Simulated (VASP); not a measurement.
Here is a VASP 6.6.1 calculation.

POSCAR

```
GaN
1.0
    3.0596226550      0.0000000000      0.0000000000
   -1.5298113275      2.6497109452      0.0000000000
    0.0000000000      0.0000000000      4.9845036372
Ga N
2 2
Direct
    0.6666666667      0.3333333333      0.4992820252
    0.3333333333      0.6666666667      0.9992820252
    0.6666666667      0.3333333333      0.8757179748
    0.3333333333      0.6666666667      0.3757179748
```

Contents of INCAR.step1:

```
PREC     = Accurate       # precision mode
ENCUT    = 520            # plane-wave cutoff, eV
ISMEAR   = 0              # smearing method
SIGMA    = 0.02           # smearing width, eV
LREAL    = False          # projectors in reciprocal space
LASPH    = True           # aspherical terms in the spheres
NELM     = 60             # most SCF steps
NBANDS   = 26             # bands
GGA      = PE             # functional
ALGO     = Normal         # electronic algorithm
EDIFF    = 1E-4           # SCF threshold, eV
LWAVE    = True           # write WAVECAR
LCHARG   = False          # write CHGCAR
```

Contents of INCAR.step2:

```
PREC     = Accurate       # precision mode
ENCUT    = 520            # plane-wave cutoff, eV
EDIFF    = 1E-6           # SCF threshold, eV
ISMEAR   = 0              # smearing method
SIGMA    = 0.02           # smearing width, eV
LREAL    = False          # projectors in reciprocal space
LASPH    = True           # aspherical terms in the spheres
NELM     = 60             # most SCF steps
ALGO     = Normal         # electronic algorithm
ISIF     = 2              # what is computed and relaxed
LWAVE    = False          # write WAVECAR
LCHARG   = False          # write CHGCAR
METAGGA  = R2SCAN         # meta-GGA
LMIXTAU  = True         
NBANDS   = 26             # bands
ISTART   = 1
```

The input KPOINTS:

```
Automatic mesh
0
Gamma
  12 12 6
```

Potentials or basis: VASP PAW PBE potentials, release 64 (Ga_d, N).

Launch:

```console
$ cat potpaw_PBE.64/Ga_d/POTCAR potpaw_PBE.64/N/POTCAR > POTCAR
$ cp INCAR.step1 INCAR
$ mpirun -np 1 vasp_std > vasp.out
$ cp INCAR.step2 INCAR
$ mpirun -np 1 vasp_std > vasp.out
```

**Question.** Predict the band gap on the k mesh.

**Answer.** 3.16 eV.

**Question.** Estimate the largest force.

**Answer.** 0.009 eV/Å.

**Question.** Estimate the pressure.

**Answer.** 31.6 GPa.

Forces on the atoms (eV/Å):
```
Ga   0.000  0.000  0.009
Ga   0.000  0.000  0.009
N    0.000  0.000 -0.009
N    0.000  0.000 -0.009
```

Caveat: the cell stands under pressure; the PAW data sets were made with another functional, which shifts forces and pressure a little.

Time and hardware: the r2SCAN single point behind this (4 atoms in its input) needed 1.7 min (wall time) on one MPI rank of Intel Xeon 6975P-C (Granite Rapids). The host was shared with other jobs, which can slow a run.
